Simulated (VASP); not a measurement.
# Al3GaN4 (P-43m) in VASP: single point with LDA

Aim: the single point of Al3GaN4 with LDA.

Everything below comes from runs of VASP 6.6.1. Logs are shortened: lines on timing, memory, paths and dates and some standing lists are left out, and cuts for length are marked.

## Step 1: The cell of the first run

The structure is cubic, space group P-43m (No. 215). The conventional cell has a = 4.401 Å, b = 4.401 Å, c = 4.401 Å, α = 90.00°, β = 90.00°, γ = 90.00°. Al (site symmetry -42m) has 4 N at 1.89 Å within 2.5 Å. Ga (site symmetry -43m) has 4 N at 1.95 Å within 2.6 Å. N (site symmetry 3m) has 3 Al at 1.89 Å and 1 Ga at 1.95 Å within 2.5 Å.

## Step 2: Single point, LDA

Input file INCAR:

```
SYSTEM = Al3GaN4
  ALGO = Normal
  EDIFF = 1E-6
  ENCUT = 600
  GGA_COMPAT = .False.
  ISIF = 2
  ISMEAR = 0
  LASPH = .True.
  LCHARG = .False.
  LREAL = .False.
  LWAVE = .False.
  NBANDS = 31
  NELM = 120
  PREC = Accurate
  SIGMA = 0.1
```

Input file KPOINTS:

```
k-points
0
Gamma
  4 4 4
  0 0 0
```

Input file POSCAR:

```
Al3GaN4
1.0
    4.4014385300      0.0000000000      0.0000000000
    0.0000000000      4.4014385300      0.0000000000
    0.0000000000      0.0000000000      4.4014385300
Al Ga N
3 1 4
Direct
    0.5000000000      0.5000000000      0.0000000000
    0.5000000000      0.0000000000      0.5000000000
    0.0000000000      0.5000000000      0.5000000000
    0.0000000000      0.0000000000      0.0000000000
    0.7441634300      0.7441634300      0.2558365700
    0.7441634300      0.2558365700      0.7441634300
    0.2558365700      0.7441634300      0.7441634300
    0.2558365700      0.2558365700      0.2558365700
```

Potentials or basis: VASP PAW LDA potentials, release 64 (Al, Ga_d, N).

Started as:

```console
$ cat potpaw_LDA.64/Al/POTCAR potpaw_LDA.64/Ga_d/POTCAR potpaw_LDA.64/N/POTCAR > POTCAR
$ mpirun -np 1 vasp_std > vasp.out
```

OUTCAR:

```text
SYSTEM = Al3GaN4
   EDIFF = 1E-6
   ENCUT = 600
   ISIF = 2
   ISMEAR = 0
   LASPH = .True.
   LREAL = .False.
   NELM = 120
   PREC = Accurate

 ion  position               nearest neighbor table
   1  0.500  0.500  0.000-   5 1.89   6 1.89   7 1.89   8 1.89   3 3.11   4 3.11   2 3.11   2 3.11
                             3 3.11   2 3.11   4 3.11   2 3.11   3 3.11   4 3.11   3 3.11   4 3.11
   2  0.500  0.000  0.500-   5 1.89   6 1.89   7 1.89   8 1.89   3 3.11   4 3.11   1 3.11   1 3.11
                             4 3.11   1 3.11   3 3.11   1 3.11   3 3.11   4 3.11   4 3.11   3 3.11
   3  0.000  0.500  0.500-   5 1.89   6 1.89   7 1.89   8 1.89   2 3.11   4 3.11   1 3.11   1 3.11
                             4 3.11   2 3.11   4 3.11   4 3.11   1 3.11   2 3.11   1 3.11   2 3.11
   4  0.000  0.000  0.000-   5 1.95   6 1.95   7 1.95   8 1.95   2 3.11   3 3.11   1 3.11   2 3.11
                             3 3.11   1 3.11   3 3.11   3 3.11   1 3.11   2 3.11   2 3.11   1 3.11
   5  0.744  0.744  0.256-   1 1.89   2 1.89   3 1.89   4 1.95
   6  0.744  0.256  0.744-   1 1.89   2 1.89   3 1.89   4 1.95
   7  0.256  0.744  0.744-   1 1.89   2 1.89   3 1.89   4 1.95
   8  0.256  0.256  0.256-   1 1.89   2 1.89   3 1.89   4 1.95

  LATTYP: Found a simple cubic cell.
 ALAT       =     4.4014385300

  Lattice vectors:

 A1 = (   4.4014385300,   0.0000000000,   0.0000000000)
 A2 = (   0.0000000000,   4.4014385300,   0.0000000000)
 A3 = (   0.0000000000,   0.0000000000,   4.4014385300)

Analysis of symmetry for initial positions (statically):
=====================================================================
 Subroutine PRICEL returns:
 Original cell was already a primitive cell.

 Routine SETGRP: Setting up the symmetry group for a
 simple cubic supercell.

 Subroutine GETGRP returns: Found 24 space group operations
 (whereof 24 operations were pure point group operations)
 out of a pool of 48 trial point group operations.

The static configuration has the point symmetry T_d .

Analysis of symmetry for dynamics (positions and initial velocities):
=====================================================================
 Subroutine PRICEL returns:
 Original cell was already a primitive cell.

 Routine SETGRP: Setting up the symmetry group for a
 simple cubic supercell.

 Subroutine GETGRP returns: Found 24 space group operations
 (whereof 24 operations were pure point group operations)
 out of a pool of 48 trial point group operations.

The dynamic configuration has the point symmetry T_d .

 Subroutine INISYM returns: Found 24 space group operations
 (whereof 24 operations are pure point group operations),
[... 102 lines left out ...]
   TEBEG  =    0.0;   TEEND  =   0.0 temperature during run
   PSTRESS=    0.0 pullay stress
   NELECT =      42.0000    total number of electrons
   NUPDOWN=      -1.0000    fix difference up-down
   EMIN   =  10.00;   EMAX   =-10.00  energy-range for DOS
   EFERMI =   0.00;   METHOD = LEGACY
   ISMEAR =     0;   SIGMA  =   0.10  broadening in eV -4-tet -1-fermi 0-gaus
   EFERMI_NEDOS =   21; number of points for ismear=-14 and -15
   IALGO  =     38    algorithm
   IMIX   =      4    mixing-type and parameters
     AMIX     =   0.40;   BMIX     =  1.00
     AMIX_MAG =   1.60;   BMIX_MAG =  1.00
  volume/ion in A,a.u.               =      10.66        71.93
  Fermi-wavevector in a.u.,A,eV,Ry     =   1.292895  2.443217 22.743196  1.671578
  Thomas-Fermi vector in A             =   2.424575
   LORBIT       =      0    0 simple, 1 ext, 2 COOP (PROOUT), +10 PAW based schemes
   GGA     = CA    functional components
   LHFCALC =     F    Hartree Fock is set to
   AEXX    =    0.0000 exact exchange contribution
   IVDW    =     0    specifies the selected vdW correction
   LEPSILON=     F    determine dielectric tensor
   LRPA    =     F    only Hartree local field effects (RPA)
 non-spin polarized calculation
 Gauss-broadening in eV      SIGMA  =   0.10
  energy-cutoff  :      600.00
  volume of cell :       85.27
 maximum number of plane-waves:      2897
 NGX is ok and might be reduce to    36

 number of electron      41.9999980 magnetization

 Free energy of the ion-electron system (eV)
  ---------------------------------------------------
  ext. energy  EPLUGINS =         0.00000000
  ---------------------------------------------------
  free energy    TOTEN  =       -63.05252994 eV

  energy without entropy =      -63.05252994  energy(sigma->0) =      -63.05252994

 E-fermi :   5.9536     XC(G=0): -11.5028

 val. band max:        5.4934368735   @ k =   0.0000   0.0000   0.0000
 cond. band min:       8.8522144429   @ k =   0.0000   0.0000   0.0000
 fundamental gap:      3.3587775694
 Fermi energy:         5.9536384005

 k-point     1 :       0.0000    0.0000    0.0000
  band No.  band energies     occupation
      1      -9.5480      2.00000
      2      -7.9376      2.00000
      3      -7.9376      2.00000
      4      -7.9376      2.00000
      5      -7.2897      2.00000
      6      -7.2897      2.00000
[... 329 lines left out ...]
     30      16.1208      0.00000
     31      16.1587      0.00000

------------------------ aborting loop because EDIFF is reached ----------------------------------------

  FORCE on cell =-STRESS in cart. coord.  units (eV):
  Direction    XX          YY          ZZ          XY          YZ          ZX
  --------------------------------------------------------------------------------------
  -------------------------------------------------------------------------------------
  Total       -1.9624339     -1.9624339     -1.9624339      0.0000000      0.0000000      0.0000000
  in kB      -36.8741219    -36.8741219    -36.8741219      0.0000000      0.0000000      0.0000000
  external PRESSURE =     -36.8741219 kB  Pullay stress =       0.0000000 kB

 VOLUME and BASIS-vectors are now :
 -----------------------------------------------------------------------------
  energy-cutoff  :      600.00
  volume of cell :       85.27
      direct lattice vectors                 reciprocal lattice vectors
     4.401438530  0.000000000  0.000000000     0.227198447  0.000000000  0.000000000
     0.000000000  4.401438530  0.000000000     0.000000000  0.227198447  0.000000000
     0.000000000  0.000000000  4.401438530     0.000000000  0.000000000  0.227198447

 POSITION                                       TOTAL-FORCE (eV/Angst)
 -----------------------------------------------------------------------------------
      2.20072      2.20072      0.00000         0.000000      0.000000      0.000000
      2.20072      0.00000      2.20072        -0.000000      0.000000     -0.000000
      0.00000      2.20072      2.20072         0.000000      0.000000      0.000000
      0.00000      0.00000      0.00000        -0.000000      0.000000     -0.000000
      3.27539      3.27539      1.12605         0.066864      0.066864     -0.066864
      3.27539      1.12605      3.27539         0.066864     -0.066864      0.066864
      1.12605      3.27539      3.27539        -0.066864      0.066864      0.066864
      1.12605      1.12605      1.12605        -0.066864     -0.066864     -0.066864
 -----------------------------------------------------------------------------------
    total drift:                                0.000000      0.000000      0.000000

  FREE ENERGIE OF THE ION-ELECTRON SYSTEM (eV)
  ---------------------------------------------------
  free  energy   TOTEN  =       -63.0525299393 eV

  energy  without entropy=      -63.0525299393  energy(sigma->0) =      -63.05252994
```

OSZICAR:

```text
N       E                     dE             d eps       ncg     rms          rms(c)
DAV:   1     0.321217465824E+03    0.32122E+03   -0.21295E+04   710   0.187E+03
DAV:   2    -0.271875741387E+02   -0.34841E+03   -0.32190E+03   712   0.478E+02
DAV:   3    -0.711721040000E+02   -0.43985E+02   -0.43317E+02   690   0.127E+02
DAV:   4    -0.728291880422E+02   -0.16571E+01   -0.16502E+01   856   0.268E+01
DAV:   5    -0.728600612364E+02   -0.30873E-01   -0.30861E-01   705   0.353E+00    0.168E+01
DAV:   6    -0.631527137452E+02    0.97073E+01   -0.31428E+01   941   0.542E+01    0.573E+00
DAV:   7    -0.631801618496E+02   -0.27448E-01   -0.25832E+00   733   0.922E+00    0.385E+00
DAV:   8    -0.630766287611E+02    0.10353E+00   -0.44781E-01   807   0.499E+00    0.955E-01
DAV:   9    -0.630522821457E+02    0.24347E-01   -0.79427E-02   905   0.332E+00    0.456E-01
DAV:  10    -0.630525584153E+02   -0.27627E-03   -0.14963E-02   750   0.644E-01    0.156E-01
DAV:  11    -0.630525371923E+02    0.21223E-04   -0.61203E-04   907   0.161E-01    0.386E-02
DAV:  12    -0.630525336750E+02    0.35173E-05   -0.25648E-05   727   0.330E-02    0.263E-02
DAV:  13    -0.630525298451E+02    0.38299E-05   -0.15452E-05   873   0.402E-02    0.845E-03
DAV:  14    -0.630525299393E+02   -0.94246E-07   -0.29518E-06   610   0.862E-03
   1 F= -.63052530E+02 E0= -.63052530E+02  d E =-.177699E-11
```

It took 20 s on 1 thread of Intel Xeon 8481C, shared host; peak memory 0.18 GiB.

Results:

| Item | Value |
| --- | --- |
| Free energy | -63.0525 eV |
| Pressure | -3.7 GPa |
| Largest force | 0.116 eV/Å |
| Band gap on the k mesh | 3.36 eV |

Forces in eV/Å, atoms in the order of the input:
```
Al   0.000  0.000  0.000
Al   0.000  0.000  0.000
Al   0.000  0.000  0.000
Ga   0.000  0.000  0.000
N    0.067  0.067 -0.067
N    0.067 -0.067  0.067
N   -0.067  0.067  0.067
N   -0.067 -0.067 -0.067
```

Caveat: the cell stands under tension.
